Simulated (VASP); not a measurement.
# Pb (I4/mmm) in VASP: notebook

The runs below take Pb through single point, relaxation of cell and atoms, with PBE.

Program: VASP 6.6.1. These are calculated values, not measurements. Logs are shortened: lines on timing, memory, paths and dates and some standing lists are left out, and cuts for length are marked.

## 1. The cell of the first run

Symmetry: I4/mmm, No. 139, tetragonal system. The conventional cell has a = 4.246 Å, b = 4.246 Å, c = 3.556 Å, α = 90.00°, β = 90.00°, γ = 90.00°. Pb (site symmetry 4/mmm) has 14 Pb at 3.49 to 4.25 Å within 4.6 Å.

## 2. Single point, PBE

The input, INCAR:

```
PREC = Accurate
ENCUT = 520
EDIFF = 1E-6
ISMEAR = 0
SIGMA = 0.1
LREAL = False
LASPH = True
NELM = 80
ALGO = Fast
ISIF = 2
LWAVE = False
LCHARG = True
GGA = PE
LELF = True
LVHAR = True
NBANDS = 13
```

The input, KPOINTS:

```
regular mesh
0
Gamma
  16 16 16
```

The input, POSCAR:

```
Pb
1.0
   -2.1230283600      2.1230283600      1.7777934153
    2.1230283600     -2.1230283600      1.7777934153
    2.1230283600      2.1230283600     -1.7777934153
Pb
1
Direct
    0.0000000000      0.0000000000      0.0000000000
```

Potentials or basis: VASP PAW PBE potentials, release 64 (Pb_d).

Launch:

```sh
$ cat potpaw_PBE.64/Pb_d/POTCAR > POTCAR
$ mpirun -np 1 vasp_std > vasp.out
```

OUTCAR:

```text
PREC = Accurate
   ENCUT = 520
   EDIFF = 1E-6
   ISMEAR = 0
   LREAL = False
   LASPH = True
   NELM = 80
   ISIF = 2
   GGA = PE

 ion  position               nearest neighbor table
   1  0.000  0.000  0.000-

  LATTYP: Found a body centered tetragonal cell.
 ALAT       =     4.2460567200
 C/A-ratio  =     0.8373856180

  Lattice vectors:

 A1 = (  -2.1230283600,   2.1230283600,   1.7777934153)
 A2 = (   2.1230283600,  -2.1230283600,   1.7777934153)
 A3 = (   2.1230283600,   2.1230283600,  -1.7777934153)

Analysis of symmetry for initial positions (statically):
=====================================================================
 Subroutine PRICEL returns:
 Original cell was already a primitive cell.

 Routine SETGRP: Setting up the symmetry group for a
 body centered tetragonal supercell.

 Subroutine GETGRP returns: Found 16 space group operations
 (whereof 16 operations were pure point group operations)
 out of a pool of 16 trial point group operations.

The static configuration has the point symmetry D_4h.

Analysis of symmetry for dynamics (positions and initial velocities):
=====================================================================
 Subroutine PRICEL returns:
 Original cell was already a primitive cell.

 Routine SETGRP: Setting up the symmetry group for a
 body centered tetragonal supercell.

 Subroutine GETGRP returns: Found 16 space group operations
 (whereof 16 operations were pure point group operations)
 out of a pool of 16 trial point group operations.

The dynamic configuration has the point symmetry D_4h.

 Subroutine INISYM returns: Found 16 space group operations
 (whereof 16 operations are pure point group operations),
 and found     1 'primitive' translations

----------------------------------------------------------------------------------------

                                     Primitive cell

  volume of cell :      32.0518

  direct lattice vectors                    reciprocal lattice vectors
    -2.123028360  2.123028360  1.777793415     0.000000000  0.235512633  0.281247526
     2.123028360 -2.123028360  1.777793415     0.235512633  0.000000000  0.281247526
     2.123028360  2.123028360 -1.777793415     0.235512633  0.235512633  0.000000000

  length of vectors
     3.489276180  3.489276180  3.489276180     0.366832893  0.366832893  0.333065160

  position of ions in fractional coordinates (direct lattice)
     0.000000000  0.000000000  0.000000000

  ion indices of the primitive-cell ions
   primitive index   ion index
                 1           1

----------------------------------------------------------------------------------------

 KPOINTS: regular mesh

Automatic generation of k-mesh.
 Grid dimensions read from file:
 generate k-points for:   16   16   16

 Generating k-lattice:

  Cartesian coordinates                     Fractional coordinates (reciprocal lattice)
     0.000000000  0.014719540  0.017577970     0.062500000  0.000000000 -0.000000000
     0.014719540  0.000000000  0.017577970     0.000000000  0.062500000 -0.000000000
     0.014719540  0.014719540  0.000000000     0.000000000  0.000000000  0.062500000

  Length of vectors
     0.022927056  0.022927056  0.020816573

  Shift w.r.t. Gamma in fractional coordinates (k-lattice)
     0.000000000  0.000000000  0.000000000

 Subroutine IBZKPT returns following result:
 ===========================================

 Found    349 irreducible k-points:

 Following reciprocal coordinates:
            Coordinates               Weight
  0.000000  0.000000  0.000000      1.000000
  0.062500 -0.000000  0.000000      8.000000
  0.125000 -0.000000  0.000000      8.000000
  0.187500 -0.000000  0.000000      8.000000
  0.250000 -0.000000  0.000000      8.000000
  0.312500 -0.000000  0.000000      8.000000
[... 16 lines left out ...]
 -0.125000  0.062500 -0.000000     16.000000
 -0.062500  0.062500  0.000000      4.000000
 [... further k-points ...]
   k-points           NKPTS =    349   k-points in BZ     NKDIM =    349   number of bands    NBANDS=     13
   number of dos      NEDOS =    301   number of ions     NIONS =      1
   total plane-waves  NPLWV =  21952
   dimension x,y,z NGX =    28 NGY =   28 NGZ =   28
   dimension x,y,z NGXF=    56 NGYF=   56 NGZF=   56
   ions per type =               1
   NGX,Y,Z   is equivalent  to a cutoff of  13.34, 13.34, 13.34 a.u.
   NGXF,Y,Z  is equivalent  to a cutoff of  26.68, 26.68, 26.68 a.u.
 SYSTEM =  unknown system
   PREC   = accura    normal or accurate (medium, high low for compatibility)
   ISTART =      0    job   : 0-new  1-cont  2-samecut
   ICHARG =      2    charge: 1-file 2-atom 10-const
   ISPIN  =      1    spin polarized calculation?
   LNONCOLLINEAR =      F non collinear calculations
   LSORBIT =      F    spin-orbit coupling
   LASPH  =      T    aspherical Exc in radial PAW
   ENCUT  =  520.0 eV  38.22 Ry    6.18 a.u.   6.49  6.49  6.49*2*pi/ulx,y,z
   NELM   =     80;   NELMIN=  2; NELMDL= -5     # of ELM steps
   EDIFF  = 0.1E-05   stopping-criterion for ELM
   LREAL  =      F    real-space projection
[... 7 lines left out ...]
   TEBEG  =    0.0;   TEEND  =   0.0 temperature during run
   PSTRESS=    0.0 pullay stress
   NELECT =      14.0000    total number of electrons
   NUPDOWN=      -1.0000    fix difference up-down
   EMIN   =  10.00;   EMAX   =-10.00  energy-range for DOS
   EFERMI =   0.00;   METHOD = LEGACY
   ISMEAR =     0;   SIGMA  =   0.10  broadening in eV -4-tet -1-fermi 0-gaus
   EFERMI_NEDOS =   21; number of points for ismear=-14 and -15
   IALGO  =     68    algorithm
   IMIX   =      4    mixing-type and parameters
     AMIX     =   0.40;   BMIX     =  1.00
     AMIX_MAG =   1.60;   BMIX_MAG =  1.00
  volume/ion in A,a.u.               =      32.05       216.30
  Fermi-wavevector in a.u.,A,eV,Ry     =   1.242129  2.347283 20.992203  1.542883
  Thomas-Fermi vector in A             =   2.376496
   LORBIT       =      0    0 simple, 1 ext, 2 COOP (PROOUT), +10 PAW based schemes
   GGA     = PE    functional components
   LHFCALC =     F    Hartree Fock is set to
   AEXX    =    0.0000 exact exchange contribution
   IVDW    =     0    specifies the selected vdW correction
   LEPSILON=     F    determine dielectric tensor
   LRPA    =     F    only Hartree local field effects (RPA)
 non-spin polarized calculation
 RMM-DIIS sequential band-by-band and
 Gauss-broadening in eV      SIGMA  =   0.10
  energy-cutoff  :      520.00
  volume of cell :       32.05
 maximum number of plane-waves:       880
 NGX is ok and might be reduce to    28
   NGX = 13   NGY = 13   NGZ = 13

 number of electron      13.9999998 magnetization

 Free energy of the ion-electron system (eV)
  ---------------------------------------------------
  ext. energy  EPLUGINS =         0.00000000
  ---------------------------------------------------
  free energy    TOTEN  =        -3.53689706 eV

  energy without entropy =       -3.53412384  energy(sigma->0) =       -3.53551045

 E-fermi :   6.6678     XC(G=0):  -9.9160

 val. band max:        6.6486920443   @ k =   0.3750   0.3750   0.0000
 cond. band min:       6.6737643983   @ k =  -0.3125   0.3125   0.3125
 fundamental gap:      0.0250723541
 Fermi energy:         6.6678179180

 k-point     1 :       0.0000    0.0000    0.0000
  band No.  band energies     occupation
      1     -10.4624      2.00000
      2     -10.3516      2.00000
      3     -10.3516      2.00000
      4     -10.3096      2.00000
      5     -10.1756      2.00000
      6      -4.7403      2.00000
      7      12.9778      0.00000
      8      12.9778      0.00000
      9      14.8982      0.00000
     10      16.7175      0.00000
     11      17.6297      0.00000
     12      17.8969      0.00000
     13      17.8969      0.00000

 k-point     2 :       0.0625   -0.0000    0.0000
  band No.  band energies     occupation
      1     -10.4564      2.00000
      2     -10.3510      2.00000
      3     -10.3497      2.00000
      4     -10.3041      2.00000
      5     -10.1789      2.00000
      6      -4.6590      2.00000
      7      12.6271      0.00000
      8      12.7557      0.00000
      9      14.2781      0.00000
     10      17.0620      0.00000
     11      17.4966      0.00000
     12      17.5408      0.00000
     13      17.9969      0.00000

 k-point     3 :       0.1250   -0.0000    0.0000
  band No.  band energies     occupation
      1     -10.4454      2.00000
      2     -10.3514      2.00000
      3     -10.3378      2.00000
      4     -10.2868      2.00000
      5     -10.1879      2.00000
      6      -4.4150      2.00000
      7      11.5746      0.00000
      8      12.2144      0.00000
      9      13.2158      0.00000
     10      16.3832      0.00000
     11      16.8574      0.00000
     12      18.3349      0.00000
     13      18.6558      0.00000
[... 305 lines left out ...]
 k-point    23 :      -0.1250    0.0625   -0.0000
  band No.  band energies     occupation
      1     -10.4474      2.00000
      2     -10.3537      2.00000
      3     -10.3319      2.00000
      4     -10.3081      2.00000
      5     -10.1835      2.00000
      6      -4.5277      2.00000
      7      11.2207      0.00000
      8      12.7686      0.00000
      9      13.9240      0.00000
     10      16.9781      0.00000
     11      17.5471      0.00000
     12      17.7093      0.00000
     13      19.1074      0.00000

 k-point    24 :      -0.0625    0.0625    0.0000
  band No.  band energies     occupation
      1     -10.4569      2.00000
      2     -10.3532      2.00000
      3     -10.3423      2.00000
      4     -10.3124      2.00000
      5     -10.1780      2.00000
      6      -4.6746      2.00000
      7      12.0552      0.00000
      8      13.0211      0.00000
      9      14.6993      0.00000
     10      17.0977      0.00000
     11      17.6633      0.00000
     12      17.7264      0.00000
     13      18.3731      0.00000

 [... further k-points ...]

------------------------ aborting loop because EDIFF is reached ----------------------------------------

  FORCE on cell =-STRESS in cart. coord.  units (eV):
  Direction    XX          YY          ZZ          XY          YZ          ZX
  --------------------------------------------------------------------------------------
  -------------------------------------------------------------------------------------
  Total       -0.0048115     -0.0048115      0.0093266      0.0000000      0.0000000      0.0000000
  in kB       -0.2405132     -0.2405132      0.4662071      0.0000000      0.0000000      0.0000000
  external PRESSURE =      -0.0049398 kB  Pullay stress =       0.0000000 kB

 VOLUME and BASIS-vectors are now :
 -----------------------------------------------------------------------------
  energy-cutoff  :      520.00
  volume of cell :       32.05
      direct lattice vectors                 reciprocal lattice vectors
    -2.123028360  2.123028360  1.777793415     0.000000000  0.235512633  0.281247526
     2.123028360 -2.123028360  1.777793415     0.235512633  0.000000000  0.281247526
     2.123028360  2.123028360 -1.777793415     0.235512633  0.235512633  0.000000000

 POSITION                                       TOTAL-FORCE (eV/Angst)
 -----------------------------------------------------------------------------------
      0.00000      0.00000      0.00000         0.000000     -0.000000      0.000000
 -----------------------------------------------------------------------------------
    total drift:                                0.000000     -0.000000      0.000000

  FREE ENERGIE OF THE ION-ELECTRON SYSTEM (eV)
  ---------------------------------------------------
  free  energy   TOTEN  =        -3.5368970552 eV

  energy  without entropy=       -3.5341238408  energy(sigma->0) =       -3.53551045
```

Wall time 80 s (1 thread of AMD EPYC 9R45 (Zen 5), shared host); peak memory 0.23 GiB.

What came out:

```yaml
Free_energy: -3.5369 eV
Pressure: 0.0 GPa
Band_gap_on_the_k_mesh: zero (bands 7 and 8 overlap by 8.04 eV)
```

Levels at points of the mesh, in eV from the Fermi level:
| k point | band 4 | band 5 | band 6 | band 7 | band 8 | band 9 | band 10 | band 11 |
| --- | --- | --- | --- | --- | --- | --- | --- | --- |
| (0.00, 0.00, 0.00) | -16.98 | -16.84 | -11.41 | 6.31 | 6.31 | 8.23 | 10.05 | 10.96 |
| (0.50, 0.00, 0.00) | -16.80 | -16.76 | -7.47 | -3.63 | 2.85 | 4.09 | 6.64 | 8.00 |
| (0.50, 0.50, 0.00) | -16.91 | -16.77 | -8.43 | -4.03 | 4.98 | 6.82 | 9.23 | 10.77 |
| (0.50, 0.50, 0.50) | -16.79 | -16.76 | -5.81 | -1.20 | -1.20 | 2.00 | 3.79 | 6.10 |

Caveat: spin-orbit coupling is left out, which moves the levels of the heavy elements.

## 3. Relaxation of cell and atoms, PBE

The input, INCAR:

```
SYSTEM = Pb
PREC = Accurate ; ENCUT = 600
EDIFF = 1E-6 ; ISMEAR = 0
SIGMA = 0.1 ; LREAL = .False.
LASPH = .True. ; NELM = 80
ALGO = Fast ; ISIF = 3
LWAVE = .False. ; LCHARG = .False.
GGA = PE ; IBRION = 2
NSW = 80 ; EDIFFG = -0.01
```

The input, KPOINTS:

```
Automatic mesh
0
Gamma
  16 16 16
  0 0 0
```

POSCAR is that of step 2.

Potentials or basis: VASP PAW PBE potentials, release 64 (Pb_d).

Launch:

```sh
$ cat potpaw_PBE.64/Pb_d/POTCAR > POTCAR
$ mpirun -np 1 vasp_std > vasp.out
```

Run time: 96 s. Hardware: 1 thread of AMD EPYC 9R45 (Zen 5), shared host; peak memory 0.25 GiB.

The run converged. Its results:

* Free energy: -3.5369 eV
* Relaxed volume: 32.14 Å³/atom
* Relaxed cell: a = 3.492 Å, b = 3.492 Å, c = 3.492 Å, α = 105.06°, β = 105.06°, γ = 118.70°
* Space group after relaxing (to 0.1 Å): I4/mmm (No. 139)
* Ionic steps: 2
* Pressure after relaxing: 0.0 GPa
* Band gap on the k mesh: zero (bands 7 and 8 overlap by 8.02 eV)

Final structure:
```cif
data_structure
_symmetry_space_group_name_H-M 'P 1'
_symmetry_Int_Tables_number 1
_cell_length_a 3.4922
_cell_length_b 3.4922
_cell_length_c 3.4922
_cell_angle_alpha 105.062
_cell_angle_beta 105.062
_cell_angle_gamma 118.704
_cell_volume 32.14
loop_
_atom_site_label
_atom_site_type_symbol
_atom_site_fract_x
_atom_site_fract_y
_atom_site_fract_z
_atom_site_occupancy
Pb1 Pb 0.00000 0.00000 0.00000 1
```

Levels at points of the mesh, in eV from the Fermi level:
| k point | band 4 | band 5 | band 6 | band 7 | band 8 | band 9 | band 10 | band 11 |
| --- | --- | --- | --- | --- | --- | --- | --- | --- |
| (0.00, 0.00, 0.00) | -16.97 | -16.84 | -11.39 | 6.30 | 6.30 | 8.20 | 10.03 | 10.95 |
| (0.50, 0.00, 0.00) | -16.80 | -16.76 | -7.47 | -3.61 | 2.84 | 4.08 | 6.63 | 7.99 |
| (0.50, 0.50, 0.00) | -16.91 | -16.77 | -8.42 | -4.02 | 4.95 | 6.80 | 9.20 | 10.76 |
| (0.50, 0.50, 0.50) | -16.79 | -16.76 | -5.82 | -1.19 | -1.19 | 1.99 | 3.79 | 6.08 |

Caveat: spin-orbit coupling is left out, which moves the levels of the heavy elements.

The gap in the log of VASP goes by the Fermi energy; the results here count the filled bands.